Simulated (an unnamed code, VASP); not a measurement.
# One calculation of Si, two programs

```
Si
1.0
     3.86966    0.00000    0.00000
    -1.93483    3.35122    0.00000
     0.00000    0.00000   24.71819
Si
2
Direct
  0.33333 0.66667 0.36426
  0.66667 0.33333 0.38252
```

Alike in both runs: functional PBE; k mesh 6 × 6 × 1; occupations gaussian, width 0.1 eV; no spin polarisation.

The unnamed code relaxed the structure, and its values are those at the end. VASP's run is a single point on that final structure, the one shown.

|  | VASP | unnamed code |
| --- | --- | --- |
| version | VASP 6.6.1 | unnamed code |
| potentials or method | VASP PAW PBE potentials, release 64 (Si), cutoff 400 eV | scalar-relativistic, plane waves, PAW |
| valence electrons in the cell | 8 | 8 |

VASP gave:

* gap on the k mesh at the Fermi level (eV): none
* rms of the force components (eV/Å): 0.003

Task: Estimate the unnamed code's values.

Result: gap on the k mesh at the Fermi level (eV): none; rms of the force components (eV/Å): 0.000.

A gap of «none» marks a metal or a gap that the smearing closes. The unnamed code's warnings: slab cell height set.

How long it took:

|  | unnamed code | VASP |
| --- | --- | --- |
| wall time | 3.8 s | not given |
| run on | 4 threads | 1 core |
| processor | Intel Xeon 6975P-C (Granite Rapids) | Intel Xeon 8259CL |
| launch command | `dft run input.yaml --threads 4 --pin off --max-ram 11264MiB --backend cpu --events-out ev --progress --plain --runs-dir out` | `mpirun -np 1 vasp_std > vasp.out` |

Each run was timed once on a shared host, so it is rough. The unnamed code's time covers its whole relaxation, of 9 steps. The unnamed code was a development build.
